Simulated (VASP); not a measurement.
# B13N12 (a cell with a defect) in VASP: further runs, part 2 of 2

VASP 6.6.1.

## (3) Single point, r2SCAN, collinear spin

File POSCAR:

```
B13N12
1.0
    0.0000000000      3.6057950000      3.6057950000
    3.6057950000      0.0000000000      3.6057950000
    5.4086930000      5.4086930000      0.0000000000
B N
13 12
Direct
    0.9864810000      0.0026780000      0.0079430000
    0.9664510000      0.9731060000      0.6940780000
    0.5059920000      0.5012700000      0.3313790000
    0.9882520000      0.9998530000      0.3363970000
    0.4911260000      0.5008540000      0.0075060000
    0.5026660000      0.4986680000      0.6699550000
    0.9909440000      0.4954700000      0.0087790000
    0.5077500000      0.9966660000      0.3304230000
    0.9714450000      0.5202390000      0.6914180000
    0.4895700000      0.9980630000      0.0085780000
    0.9722740000      0.5228520000      0.3168010000
    0.5039420000      0.9953280000      0.6725270000
    0.0922530000      0.3022930000      0.5373530000
    0.1187890000      0.1240270000      0.0899710000
    0.1304360000      0.1280420000      0.7512230000
    0.6182990000      0.6312150000      0.4178280000
    0.1326810000      0.1233990000      0.4172370000
    0.6203220000      0.6267240000      0.0876780000
    0.6165070000      0.6319700000      0.7582530000
    0.1177550000      0.6310650000      0.0830030000
    0.6257170000      0.1239650000      0.4212600000
    0.1244380000      0.6229310000      0.7587110000
    0.6203470000      0.1301510000      0.0853830000
    0.1311450000      0.6240780000      0.4196670000
    0.6149510000      0.1252120000      0.7587250000
```

File INCAR.step1:

```
SYSTEM = B13N12
ALGO = Normal
EDIFF = 1E-5
ENCUT = 580
GGA = PE
GGA_COMPAT = .False.
ISMEAR = -1
ISPIN = 2
ISYM = 0
LASPH = .True.
LCHARG = .False.
LREAL = .False.
LWAVE = .True.
MAGMOM = 0 0.1 0 0 0 0.1 0 0 0.1 0 0.1 0 0.1 0 0.1 0 0.1 0 0.1 0 0 0 0 0.1 0.1
NBANDS = 72
NELECT = 97.0
NELM = 200
PREC = Accurate
SIGMA = 0.05
```

File INCAR.step2:

```
SYSTEM = B13N12
ALGO = Normal
EDIFF = 1E-6
ENCUT = 580
GGA_COMPAT = .False.
ISIF = 2
ISMEAR = -1
ISPIN = 2
ISTART = 1
ISYM = 0
LASPH = .True.
LCHARG = .False.
LMIXTAU = .True.
LORBIT = 11
LREAL = .False.
LWAVE = .False.
MAGMOM = 0 0.1 0 0 0 0.1 0 0 0.1 0 0.1 0 0.1 0 0.1 0 0.1 0 0.1 0 0 0 0 0.1 0.1
METAGGA = R2SCAN
NBANDS = 72
NELECT = 97.0
NELM = 200
PREC = Accurate
SIGMA = 0.05
```

File KPOINTS:

```
Automatic mesh
0
Gamma
  1 1 1
  0.25 0.25 0.25
```

Potentials or basis: VASP PAW PBE potentials, release 64 (B, N).

The run is started by

```bash
$ cat potpaw_PBE.64/B/POTCAR potpaw_PBE.64/N/POTCAR > POTCAR
$ cp INCAR.step1 INCAR
$ mpirun -np 1 vasp_std > vasp.out
$ cp INCAR.step2 INCAR
$ mpirun -np 1 vasp_std > vasp.out
```

OUTCAR:

```text
SYSTEM = B13N12
   EDIFF = 1E-6
   ENCUT = 580
   ISIF = 2
   ISMEAR = -1
   ISPIN = 2
   ISTART = 1
   ISYM = 0
   LASPH = .True.
   LORBIT = 11
   LREAL = .False.
   METAGGA = R2SCAN
   NELECT = 97.0
   NELM = 200
   PREC = Accurate

 ion  position               nearest neighbor table
   1  0.986  0.003  0.008-  23 1.52  20 1.55  14 1.57  15 1.60
   2  0.966  0.973  0.694-  22 1.47  25 1.47  15 1.70  13 1.72  17 1.74
   3  0.506  0.501  0.331-  18 1.52  16 1.55  24 1.56  21 1.57
   4  0.988  1.000  0.336-  21 1.51  14 1.54  24 1.57  17 1.62
   5  0.491  0.501  0.008-  23 1.54  20 1.56  19 1.56  18 1.56
   6  0.503  0.499  0.670-  25 1.56  22 1.58  16 1.58  19 1.58
   7  0.991  0.495  0.009-  18 1.54  14 1.55  20 1.56  22 1.56
[... 349 lines left out ...]
      5.42473      5.38290      7.16870         0.022531     -0.086698      0.008335
      1.84657      1.81150      3.57688         0.009241      0.006514      0.004408
      5.42168      5.43609      3.61061         0.042542     -0.035721     -0.021869
[... 17 lines left out ...]
      4.52015      2.74273      2.72318        -0.126707      0.069287      0.099846
      4.55520      6.32110      2.66888        -0.105374      0.055016      0.025478
 -----------------------------------------------------------------------------------
    total drift:                                0.000794     -0.000386     -0.001290

  FREE ENERGIE OF THE ION-ELECTRON SYSTEM (eV)
  ---------------------------------------------------
  free  energy   TOTEN  =      -243.2303157437 eV

  energy  without entropy=     -243.2303157410  energy(sigma->0) =     -243.23031574

 total charge

# of ion       s       p       d       tot
------------------------------------------
    1        0.660   1.298   0.000   1.959
    2        0.687   1.333   0.000   2.020
    3        0.674   1.346   0.000   2.020
    4        0.659   1.290   0.000   1.949
    5        0.667   1.331   0.000   1.998
    6        0.655   1.279   0.000   1.934
[... 17 lines left out ...]
   24        1.220   2.772   0.000   3.991
   25        1.219   2.833   0.000   4.052
--------------------------------------------------
tot         23.406  51.287   0.000  74.694

 magnetization (x)

# of ion       s       p       d       tot
------------------------------------------
    1       -0.001  -0.001   0.000  -0.001
    2       -0.001   0.008   0.000   0.007
    3        0.002   0.007   0.000   0.009
    4        0.004   0.011   0.000   0.014
    5        0.000   0.002   0.000   0.002
    6        0.006  -0.000   0.000   0.006
[... 17 lines left out ...]
   24        0.000   0.017   0.000   0.017
   25        0.001   0.013   0.000   0.014
--------------------------------------------------
tot          0.108   0.561   0.000   0.668
```

OUTCAR.step1:

```text
SYSTEM = B13N12
   EDIFF = 1E-5
   ENCUT = 580
   GGA = PE
   ISMEAR = -1
   ISPIN = 2
[... 365 lines left out ...]
      1.84657      1.81150      3.57688         0.011741      0.004283      0.015255
      5.42168      5.43609      3.61061         0.011788     -0.001500      0.014116
[... 17 lines left out ...]
      4.52015      2.74273      2.72318        -0.017930     -0.014619      0.099181
      4.55520      6.32110      2.66888        -0.015727      0.000464     -0.021431
 -----------------------------------------------------------------------------------
    total drift:                               -0.000097      0.000367      0.000251

  FREE ENERGIE OF THE ION-ELECTRON SYSTEM (eV)
  ---------------------------------------------------
  free  energy   TOTEN  =      -222.0894118343 eV

  energy  without entropy=     -222.0894073863  energy(sigma->0) =     -222.08940961
```

OSZICAR.step1:

```text
N       E                     dE             d eps       ncg     rms          rms(c)
DAV:   1     0.419161395591E+03    0.41916E+03   -0.54948E+04   288   0.146E+03
DAV:   2    -0.200625858748E+03   -0.61979E+03   -0.58575E+03   352   0.337E+02
DAV:   3    -0.232463430332E+03   -0.31838E+02   -0.31553E+02   384   0.756E+01
DAV:   4    -0.232817571203E+03   -0.35414E+00   -0.35315E+00   368   0.794E+00
DAV:   5    -0.232822898602E+03   -0.53274E-02   -0.53212E-02   368   0.898E-01    0.238E+01
DAV:   6    -0.223110282331E+03    0.97126E+01   -0.27046E+01   352   0.189E+01    0.115E+01
DAV:   7    -0.222241562307E+03    0.86872E+00   -0.26328E+00   352   0.670E+00    0.687E+00
DAV:   8    -0.222071115358E+03    0.17045E+00   -0.55805E-01   328   0.297E+00    0.129E+00
DAV:   9    -0.222088682864E+03   -0.17568E-01   -0.79177E-02   336   0.122E+00    0.490E-01
DAV:  10    -0.222088921493E+03   -0.23863E-03   -0.88237E-03   376   0.366E-01    0.241E-01
DAV:  11    -0.222089238987E+03   -0.31749E-03   -0.76085E-04   336   0.127E-01    0.104E-01
DAV:  12    -0.222089371327E+03   -0.13234E-03   -0.26647E-04   360   0.740E-02    0.378E-02
DAV:  13    -0.222089403938E+03   -0.32611E-04   -0.48097E-05   320   0.300E-02    0.169E-02
DAV:  14    -0.222089411834E+03   -0.78968E-05   -0.58325E-06   208   0.121E-02
   1 F= -.22208941E+03 E0= -.22208941E+03  d E =-.444799E-05  mag=     1.0001
```

Run time: 3.2 min. Hardware: 1 thread of Intel Xeon (Emerald Rapids), shared host; peak memory 0.4 GiB.

Results:

- Free energy: -243.2303 eV
- Largest force: 0.290 eV/Å
- Net moment: 1.00 μB per cell
- Site moments: B -0.00, +0.01, +0.00, +0.03, +0.41 (each value once); N -0.00, +0.02, +0.00, +0.01 (each value once) μB
- Valence electrons inside the program's atomic spheres: B 1.96, 2.02, 1.95, 2.00, 1.93, 2.01, 2.03, 2.04, 2.30 (each value once); N 4.02, 4.01, 4.05, 3.98, 4.04, 4.06, 4.07, 3.99 (each value once)

Forces on the atoms (eV/Å):
```
B    0.058  0.029 -0.031
B    0.011  0.036  0.021
B    0.038 -0.030  0.077
B    0.023 -0.087  0.008
B    0.009  0.007  0.004
B    0.043 -0.036 -0.022
B   -0.004  0.015  0.016
B   -0.001 -0.065 -0.039
B   -0.045  0.037 -0.064
B    0.025 -0.011 -0.004
B   -0.006 -0.002 -0.015
B    0.070 -0.004 -0.047
B    0.196 -0.156 -0.147
N    0.012  0.015 -0.028
N   -0.121  0.013  0.076
N   -0.088  0.014  0.063
N   -0.024  0.072  0.059
N    0.002  0.032 -0.028
N   -0.029  0.020  0.047
N    0.115  0.062 -0.091
N   -0.087  0.073  0.085
N    0.055 -0.221 -0.062
N   -0.019  0.061 -0.005
N   -0.127  0.069  0.100
N   -0.105  0.055  0.025
```

Levels at points of the mesh, in eV from the Fermi level:
Spin up:
```csv
k point,band 47,band 48,band 49,band 50,band 51,band 52
"(0.25, 0.25, 0.25)",-4.34,-3.90,-1.02,2.36,3.35,3.65
```
Spin down:
```tsv
k point	band 45	band 46	band 47	band 48	band 49	band 50	band 51	band 52
(0.25, 0.25, 0.25)	-5.43	-4.97	-4.31	-3.85	1.03	2.63	3.44	3.88
```

Caveat: the k points lie up to 1.51 Å⁻¹ apart, too coarse for converged energies, forces and pressures; the cell carries a net charge on a neutralising background, which shifts energy and pressure; the cell is charged against a uniform background, so pressure and absolute levels hang on convention; the PAW data sets were made with another functional, which shifts forces and pressure a little.

## (4) Single point, PBEsol, collinear spin

File INCAR:

```
SYSTEM = B13N12
PREC = Accurate
ENCUT = 520
EDIFF = 1E-6
ISMEAR = -1
SIGMA = 0.05
LREAL = .FALSE.
LASPH = .TRUE.
NELM = 200
ALGO = Normal
ISIF = 2
LWAVE = .FALSE.
LCHARG = .TRUE.
ISPIN = 2
MAGMOM = 0 0.1 0 0 0 0.1 0 0 0.1 0 0.1 0 0.1 0 0.1 0 0.1 0 0.1 0 0 0 0 0.1 0.1
LORBIT = 11
GGA = PS
LELF = .TRUE.
LVHAR = .TRUE.
NBANDS = 72
ISYM = 0
GGA_COMPAT = .FALSE.
```

KPOINTS is that of step 3.

File POSCAR:

```
B13N12
1.0
    0.0000000000      3.6057950000      3.6057950000
    3.6057950000      0.0000000000      3.6057950000
    5.4086930000      5.4086930000      0.0000000000
B N
13 12
Direct
    0.9979340000      0.9803920000      0.0295760000
    0.9813970000      0.9870800000      0.6441330000
    0.4863940000      0.5147160000      0.3287360000
    0.9886560000      0.0205840000      0.3231700000
    0.4975490000      0.5009540000      0.9978510000
    0.4892240000      0.5075750000      0.6627210000
    0.9921180000      0.5091270000      0.9943250000
    0.4898210000      0.0062480000      0.3316720000
    0.9709580000      0.5638270000      0.6381490000
    0.4981470000      0.0062140000      0.9990260000
    0.9918050000      0.5022810000      0.3304620000
    0.5132750000      0.9840910000      0.6748650000
    0.0406910000      0.2175270000      0.6831460000
    0.1197960000      0.1403660000      0.0872310000
    0.1955490000      0.0495950000      0.8144670000
    0.6181130000      0.6329690000      0.4141860000
    0.1190860000      0.1324280000      0.4036220000
    0.6207280000      0.6338920000      0.0787430000
    0.6147420000      0.6333070000      0.7465060000
    0.1190090000      0.6149410000      0.0914430000
    0.6040240000      0.1386680000      0.4194750000
    0.1191720000      0.6324720000      0.7427650000
    0.6296110000      0.1282240000      0.0818490000
    0.1187930000      0.6606270000      0.3951070000
    0.6239390000      0.1320110000      0.7488520000
```

The run is started by

```bash
$ cat potpaw_PBE.64/B/POTCAR potpaw_PBE.64/N/POTCAR > POTCAR
$ mpirun -np 1 vasp_std > vasp.out
```

Run time: 74 s. Hardware: 1 thread of Intel Xeon 8481C, shared host; peak memory 0.35 GiB.

Results (log left out):

- Free energy: -211.1691 eV
- Pressure: 38.9 GPa
- Largest force: 0.124 eV/Å
- Net moment: 1.00 μB per cell
- Site moments: B -0.01, +0.17, +0.00, +0.02, +0.01, -0.00, +0.07, +0.12 (each value once); N +0.03, +0.32, +0.00, +0.01, -0.00, +0.04 (each value once) μB
- Valence electrons inside the program's atomic spheres: B 2.23, 2.32, 2.05, 2.19, 2.02, 2.04, 2.03, 2.10, 2.25, 2.61 (each value once); N 4.04, 4.25, 3.98, 4.03, 4.01, 3.94, 4.00, 4.02, 3.99 (each value once)

Forces in eV/Å, atoms in the order of the input:
```
B    0.027  0.001 -0.015
B   -0.017 -0.005 -0.005
B    0.003  0.004  0.000
B    0.020 -0.008 -0.014
B   -0.002 -0.005  0.000
B    0.004  0.010 -0.002
B   -0.002 -0.002  0.014
B    0.002 -0.001  0.002
B    0.024  0.013  0.024
B    0.009 -0.002  0.004
B    0.014  0.010 -0.001
B   -0.016  0.001  0.046
B   -0.022 -0.119 -0.029
N   -0.014 -0.005  0.012
N    0.028  0.093  0.004
N   -0.002  0.003 -0.003
N    0.000  0.005  0.009
N   -0.007 -0.004 -0.007
N   -0.015  0.005 -0.019
N   -0.023 -0.006  0.004
N    0.004  0.006 -0.005
N   -0.007  0.004 -0.015
N   -0.005  0.001  0.007
N   -0.019  0.005 -0.013
N    0.014 -0.003  0.002
```

Stress tensor (GPa, compression positive):
```
 38.68 -11.94   7.81
-11.94  54.49  -2.90
  7.81  -2.90  23.49
```

Levels at points of the mesh, in eV from the Fermi level:
Spin up:
```
           k point  band 48  band 49  band 50  band 51  band 52  band 53
(0.25, 0.25, 0.25)    -3.43    -2.11    -0.42     2.28     2.85     3.57
```
Spin down:
```csv
k point,band 47,band 48,band 49,band 50,band 51,band 52
"(0.25, 0.25, 0.25)",-3.57,-3.22,-1.87,0.42,2.39,2.96
```

Caveat: the k points lie up to 1.51 Å⁻¹ apart, too coarse for converged energies, forces and pressures; the PAW data sets were made with another functional, which shifts forces and pressure a little.

## (5) Single point, r2SCAN

File POSCAR:

```
B13N12
1.0
    0.0000000000      3.6057950000      3.6057950000
    3.6057950000      0.0000000000      3.6057950000
    5.4086930000      5.4086930000      0.0000000000
B N
13 12
Direct
    0.9886470000      0.0039300000      0.0045710000
    0.9778670000      0.9668420000      0.6883850000
    0.5047780000      0.5026010000      0.3343880000
    0.9996770000      0.0039680000      0.3357330000
    0.4888350000      0.5002250000      0.0101330000
    0.5022960000      0.4945050000      0.6705480000
    0.9918820000      0.4940250000      0.0114820000
    0.5096480000      0.9916050000      0.3346210000
    0.9769130000      0.5117010000      0.6851640000
    0.4925020000      0.9981470000      0.0064700000
    0.9412220000      0.5825620000      0.3263020000
    0.5008610000      0.9964810000      0.6705680000
    0.0805970000      0.3097130000      0.5120720000
    0.1217700000      0.1246690000      0.0885820000
    0.1240940000      0.1286050000      0.7450340000
    0.6033240000      0.6390000000      0.4232570000
    0.1544980000      0.0795840000      0.4278950000
    0.6205940000      0.6256630000      0.0896020000
    0.6154440000      0.6296860000      0.7589040000
    0.1151480000      0.6307450000      0.0890950000
    0.6313710000      0.1253760000      0.4217020000
    0.1219920000      0.6126620000      0.7649020000
    0.6213970000      0.1298460000      0.0857170000
    0.1372880000      0.6278930000      0.4197750000
    0.6178850000      0.1200820000      0.7571750000
```

File INCAR.step1:

```
SYSTEM = B13N12
PREC = Accurate
ENCUT = 580
ISMEAR = -1
SIGMA = 0.05
LREAL = .FALSE.
LASPH = .TRUE.
NELM = 120
NELECT = 98.0
ISYM = 0
NBANDS = 68
GGA = PE
ALGO = Normal
EDIFF = 1E-5
LWAVE = .TRUE.
LCHARG = .FALSE.
GGA_COMPAT = .FALSE.
```

File INCAR.step2:

```
SYSTEM = B13N12
PREC = Accurate
ENCUT = 580
EDIFF = 1E-6
ISMEAR = -1
SIGMA = 0.05
LREAL = .FALSE.
LASPH = .TRUE.
NELM = 120
ALGO = Normal
ISIF = 2
LWAVE = .FALSE.
LCHARG = .FALSE.
METAGGA = R2SCAN
LMIXTAU = .TRUE.
NELECT = 98.0
ISYM = 0
NBANDS = 68
ISTART = 1
GGA_COMPAT = .FALSE.
```

KPOINTS is that of step 4.

The run is started by

```bash
$ cat potpaw_PBE.64/B/POTCAR potpaw_PBE.64/N/POTCAR > POTCAR
$ cp INCAR.step1 INCAR
$ mpirun -np 1 vasp_std > vasp.out
$ cp INCAR.step2 INCAR
$ mpirun -np 1 vasp_std > vasp.out
```

Run time: 2 min. Hardware: 1 thread of Intel Xeon (Emerald Rapids), shared host; peak memory 0.3 GiB.

Results (log left out):

| Item | Value |
| --- | --- |
| Free energy | -231.8509 eV |
| Largest force | 0.571 eV/Å |

Forces in eV/Å, atoms in the order of the input:
```
B    0.053  0.010 -0.024
B   -0.012 -0.033  0.060
B    0.062 -0.033  0.081
B    0.073  0.028  0.095
B    0.005  0.016 -0.002
B   -0.006  0.001  0.032
B   -0.019  0.008  0.002
B    0.022 -0.124 -0.281
B   -0.038 -0.006 -0.063
B    0.019 -0.011 -0.012
B    0.114  0.343 -0.442
B    0.023  0.029  0.001
B   -0.085 -0.440 -0.130
N    0.024 -0.002 -0.010
N   -0.026  0.022  0.052
N   -0.048 -0.108  0.240
N   -0.119  0.232  0.140
N    0.008  0.031 -0.016
N   -0.014  0.004  0.030
N    0.080 -0.016 -0.019
N   -0.063  0.055  0.089
N    0.065 -0.143 -0.043
N   -0.022  0.027  0.042
N   -0.068  0.081  0.223
N   -0.027  0.032 -0.043
```

Levels at points of the mesh, in eV from the Fermi level:
| k point | band 47 | band 48 | band 49 | band 50 | band 51 | band 52 |
| --- | --- | --- | --- | --- | --- | --- |
| (0.25, 0.25, 0.25) | -4.81 | -4.33 | -1.27 | 1.67 | 2.08 | 2.94 |

Caveat: the k points lie up to 1.51 Å⁻¹ apart, too coarse for converged energies, forces and pressures; the cell carries a net charge on a neutralising background, which shifts energy and pressure; the cell is charged against a uniform background, so pressure and absolute levels hang on convention; the PAW data sets were made with another functional, which shifts forces and pressure a little.
